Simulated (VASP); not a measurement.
Wanted: the native input for a VASP 6.6.1 run.

```
Task                   : single point
Functional             : PBE
Potentials or basis    : VASP PAW PBE potentials, release 64 (Si, Sn_d)
Cutoff                 : 500 eV
k mesh                 : 3 × 3 × 3
Occupations            : gaussian, width 0.2 eV
Spin                   : no spin polarisation
Dipole correction      : no
Further INCAR settings : ALGO = Normal; EDIFF = 1e-06; NBANDS = 46
```

The structure of SiSn5 lies in POSCAR:

```
SiSn5
1.0
    0.0000000000      5.0583899080      5.0583899080
    5.0583899080      0.0000000000      5.0583899080
    5.0583899080      5.0583899080      0.0000000000
Si Sn
1 5
Direct
    0.2500000000      0.2500000000      0.2500000000
    0.7500000000      0.7500000000      0.7500000000
    0.1049950133      0.1049950133      0.1049950133
    0.1049950133      0.1049950133      0.6850149602
    0.1049950133      0.6850149602      0.1049950133
    0.6850149602      0.1049950133      0.1049950133
```

The cell was generated, and may not be a known phase.

One way to write it, as run:

INCAR

```
SYSTEM = SiSn5
ALGO = Normal ; EDIFF = 1E-6
ENCUT = 500 ; GGA = PE
GGA_COMPAT = .FALSE. ; ISIF = 2
ISMEAR = 0 ; LASPH = .TRUE.
LCHARG = .FALSE. ; LREAL = .FALSE.
LWAVE = .FALSE. ; NBANDS = 46
NELM = 120 ; PREC = Accurate
SIGMA = 0.2
```

KPOINTS

```
k-points
0
G
  3 3 3
  0 0 0
```

Potentials or basis: VASP PAW PBE potentials, release 64 (Si, Sn_d).

Run with:

```console
$ cat potpaw_PBE.64/Si/POTCAR potpaw_PBE.64/Sn_d/POTCAR > POTCAR
$ mpirun -np 1 vasp_std > vasp.out
```

Results of the run:

* Pressure: 0.0 GPa
* Largest force: 0.105 eV/Å
* Band gap on the k mesh: zero (bands 37 and 38 overlap by 0.14 eV)

Caveat: semilocal functionals underestimate gaps, and a narrow one can read as zero; spin-orbit coupling is left out, which moves the levels of the heavy elements.

Wall time 87 s on 1 thread of Intel Xeon 8481C, on a shared host, peak memory 0.39 GiB.
